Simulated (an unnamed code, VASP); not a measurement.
Tc: VASP beside the unnamed code

```
CELL_PARAMETERS angstrom
2.70297 0.00000 0.00000
-1.35148 2.34084 0.00000
0.00000 0.00000 4.33856
ATOMIC_POSITIONS crystal
Tc 0.33333 0.66667 0.25000
Tc 0.66667 0.33333 0.75000
```

Change from the starting cell: volume scaled by 0.96.

Alike in both runs: task single point; functional LDA; k mesh 17 × 17 × 9; occupations fermi-dirac, width 0.08 eV; no spin polarisation.

|  | VASP | unnamed code |
| --- | --- | --- |
| version | VASP 6.6.1 | unnamed code |
| potentials or method | VASP PAW LDA potentials, release 64 (Tc_pv), cutoff 520 eV | all-electron LAPW, scalar-relativistic |

The unnamed code gave:

| Quantity | Value |
| --- | --- |
| pressure (GPa) | 1.3 |
| traceless stress, the component that is largest in VASP (GPa) | -1.10 |

Which values does VASP return?

Pressure (GPa): 1.4; traceless stress, the component that is largest in VASP (GPa): -1.13.

LDA's correlation is that of Perdew and Zunger in VASP and of Perdew and Wang (1992) in the unnamed code. The unnamed code ran all-electron here, and VASP with PAW potentials.

Run times:

|  | VASP | unnamed code |
| --- | --- | --- |
| wall time | not given | 43 s |
| run on | 1 core | 1 thread |
| processor | Intel Xeon 8259CL | Intel Xeon Platinum 8375C (Ice Lake) |
| launch command | `mpirun -np 1 vasp_std > vasp.out` | `dft run input.yaml --threads 1 --pin off --max-ram 3072MiB --backend cpu --events-out ev --progress --plain --runs-dir out` |

Each time is that of a single run on a host shared with other jobs, which can slow it. A time includes anything else that the run computed. The unnamed code was a development build. These times show the scale of the cost.
